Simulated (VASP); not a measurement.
**SiO2: single point with PBE**

The system is SiO2.

```
Si O
1.0
     4.91656    0.00000    0.00000
    -2.45828    4.25786    0.00000
     0.00000    0.00000    5.43163
Si O
3 6
Direct
  0.46880 0.00000 0.66667
  0.53120 0.53120 0.00000
  0.00000 0.46880 0.33333
  0.73144 0.14454 0.45218
  0.85546 0.58690 0.11885
  0.41310 0.26856 0.78551
  0.26856 0.41310 0.21449
  0.58690 0.85546 0.88115
  0.14454 0.73144 0.54782
```

- Program: VASP 6.6.1
- Task: single point
- Functional: PBE
- Potentials or basis: VASP PAW PBE potentials, release 64 (Si, O)
- Cutoff: 600 eV
- k mesh: 4 × 4 × 3
- Occupations: fermi-dirac, width 0.05 eV
- Spin: no spin polarisation

```yaml
Pressure: 5.5 GPa
Largest_force: 0.275 eV/Å
Band_gap_on_the_k_mesh: 5.97 eV (least direct gap 6.26 eV)
```

Forces in eV/Å, atoms in the order of the input:
```
Si   0.036  0.000  0.000
Si  -0.018 -0.031  0.000
Si  -0.018  0.031  0.000
O    0.125 -0.201 -0.140
O    0.111  0.209 -0.140
O   -0.237 -0.008 -0.140
O    0.111 -0.209  0.140
O    0.125  0.201  0.140
O   -0.237  0.008  0.140
```

Stress tensor (GPa, compression positive):
```
5.50 0.00 0.00
0.00 5.50 0.00
0.00 0.00 5.35
```

Levels at points of the mesh, in eV from the valence-band top:
| k point | band 22 | band 23 | band 24 | band 25 | band 26 | band 27 |
| --- | --- | --- | --- | --- | --- | --- |
| (0.00, 0.00, 0.00) | -0.65 | -0.28 | -0.28 | 5.97 | 9.31 | 9.31 |
| (0.50, 0.00, 0.00) | -0.74 | -0.24 | -0.01 | 8.23 | 8.98 | 9.67 |

Wall time 40 s on 1 thread of Intel(R) Xeon(R) Platinum 8375C CPU @ 2.90GHz (Ice Lake) (shared host), peak memory 0.25 GiB.

Caveat: the cell stands under pressure; an odd mesh through Γ misses points on the zone boundary, where band edges can lie.
